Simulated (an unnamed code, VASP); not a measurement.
# One calculation of C, two programs

```
CELL_PARAMETERS angstrom
0.00000 1.76580 1.76580
1.76580 0.00000 1.76580
1.76580 1.76580 0.00000
ATOMIC_POSITIONS crystal
C 0.00000 0.00000 0.00000
C 0.25000 0.25000 0.25000
```

Alike in both runs: functional LDA; k mesh 10 × 10 × 10; occupations gaussian, width 0.1 eV; no spin polarisation.

The unnamed code relaxed the structure, and its values are those at the end. VASP's run is a single point on that final structure, the one shown.

```csv
,VASP,unnamed code
version,VASP 6.6.1,unnamed code
potentials or method,"VASP PAW LDA potentials, release 64 (C_h)","scalar-relativistic, plane waves, PAW"
plane-wave cutoff (eV),1300,420
valence electrons in the cell,8,8
```

```tsv
	VASP	unnamed code	unnamed code less VASP
gap on the k mesh at the Fermi level (eV)	4.21	4.21	+0.005
least direct gap on the mesh (eV)	5.63	5.62	-0.004
pressure (GPa)	1.0	-0.1	-1.03
```

The unnamed code warns that its potentials were made for another functional, while VASP's fit it. LDA's correlation is that of Perdew and Zunger in VASP and of Perdew and Wang (1992) in the unnamed code.

How long it took:

|  | unnamed code | VASP |
| --- | --- | --- |
| wall time | 1.1 s | not given |
| run on | 4 threads | 1 core |
| processor | Arm Neoverse V2 | Intel Xeon Platinum 8375C (Ice Lake) |
| launch command | `dft run input.yaml --threads 4 --pin off --max-ram 10240MiB --backend cpu --events-out ev --progress --plain --runs-dir out` | `mpirun -np 1 vasp_std > vasp.out` |

Each time is that of a single run on a shared host, so it is rough. The unnamed code's time covers its whole relaxation, of 4 steps. The unnamed code was a development build. These times show the scale of the cost.
